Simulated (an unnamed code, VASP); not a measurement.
**AlPt in VASP and in the unnamed code**

```xyz
2
Lattice="3.0915 0.0000 0.0000 0.0000 3.0915 0.0000 0.0000 0.0000 3.0915" Properties=species:S:1:pos:R:3 pbc="T T T"
Al    0.0000    0.0000    0.0000
Pt    1.5458    1.5458    1.5458
```

Alike in both runs: task relaxation of cell and atoms; functional r2SCAN; dispersion D4; k mesh 13 × 13 × 13; no spin polarisation.

|  | VASP | unnamed code |
| --- | --- | --- |
| version | VASP 6.6.1 | unnamed code |
| potentials or method | VASP PAW PBE potentials, release 64 (Al, Pt), cutoff 550 eV | plane waves, PAW |
| occupations | methfessel-paxton of order 1, width 0.15 eV | cold, width 0.15 eV |
| valence electrons in the cell | 13 | 21 |

The unnamed code gave:

| Quantity | Value |
| --- | --- |
| relaxed volume (Å³/atom) | 14.29 |
| relaxed length of the cell vector where the two differ most in proportion (Å) | 3.057 |

What did VASP give for the same quantities?

Relaxed volume (Å³/atom): 14.28; relaxed length of the cell vector where the two differ most in proportion (Å): 3.057.

VASP's potentials were made for PBE, not for r2SCAN. VASP's potentials hold 13 valence electrons a cell and the unnamed code's 21, so a difference there can come from the potentials and not from the codes.

Spin-orbit coupling is off throughout.
